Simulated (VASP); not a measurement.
## Si2W: relaxation of the atoms with PBE

Si2W:

```
Si W
1.0
    -1.59612    1.59612    3.88867
     1.59612   -1.59612    3.88867
     1.59612    1.59612   -3.88867
Si W
2 1
Direct
  0.33439 0.33439 0.00000
  0.66561 0.66561 0.00000
  0.00000 0.00000 0.00000
```

```json
{"Program": "VASP 6.6.1", "Task": "relaxation of the atoms", "Functional": "PBE", "Potentials or basis": "VASP PAW PBE potentials, release 64 (Si, W_sv)", "Cutoff": "520 eV", "k mesh": "20 × 20 × 20", "Occupations": "fermi-dirac, width 0.05 eV", "Spin": "no spin polarisation", "Dipole correction": "no", "Further INCAR settings": "ALGO = Normal; EDIFF = 1e-06; IBRION = 2; EDIFFG = -0.02; NSW = 80"}
```

| Quantity | Value |
| --- | --- |
| Energy gained by relaxing | 0.1 meV/atom |
| Ionic steps | 2 |
| Pressure after relaxing | 8.2 GPa |
| Largest force after relaxing | 0.003 eV/Å |
| Band gap on the k mesh | zero (bands 11 and 12 overlap by 1.36 eV) |

Forces in eV/Å, atoms in the order of the input:
```
Si   0.000  0.000  0.003
Si   0.000  0.000 -0.003
W    0.000  0.000  0.000
```

Stress tensor (GPa, compression positive):
```
7.89 0.00 0.00
0.00 7.89 0.00
0.00 0.00 8.95
```

The path:
```csv
step,energy change (eV),largest force (eV/Å),pressure (GPa)
1,0.0000,0.0651,8.29
2,-0.0002,0.0035,8.24
```

Final structure:
```
Si W
1.0
    -1.59612    1.59612    3.88867
     1.59612   -1.59612    3.88867
     1.59612    1.59612   -3.88867
Si W
2 1
Cartesian
  0.0000 0.0000 2.5975
  1.5961 1.5961 1.2912
  0.0000 0.0000 0.0000
```

Levels at points of the mesh, in eV from the Fermi level:
| k point | band 8 | band 9 | band 10 | band 11 | band 12 | band 13 | band 14 | band 15 |
| --- | --- | --- | --- | --- | --- | --- | --- | --- |
| (0.00, 0.00, 0.00) | -3.39 | -2.91 | -2.91 | 0.66 | 2.84 | 2.86 | 3.17 | 3.17 |
| (0.50, 0.00, 0.00) | -4.90 | -2.83 | -2.83 | -0.45 | 2.80 | 2.81 | 4.03 | 4.61 |
| (0.50, 0.50, 0.00) | -5.50 | -5.10 | -3.32 | -1.73 | 2.86 | 3.09 | 3.25 | 3.98 |
| (0.50, 0.50, 0.50) | -2.65 | -0.85 | -0.85 | -0.50 | -0.50 | 0.84 | 4.59 | 5.16 |

Wall time 4.4 min on 4 MPI ranks on Intel(R) Xeon(R) Platinum 8259CL CPU @ 2.50GHz (Skylake/Cascade Lake), with other jobs on the host, peak memory 0.51 GiB a rank.

Caveat: spin-orbit coupling is left out, which moves the levels of the heavy elements.
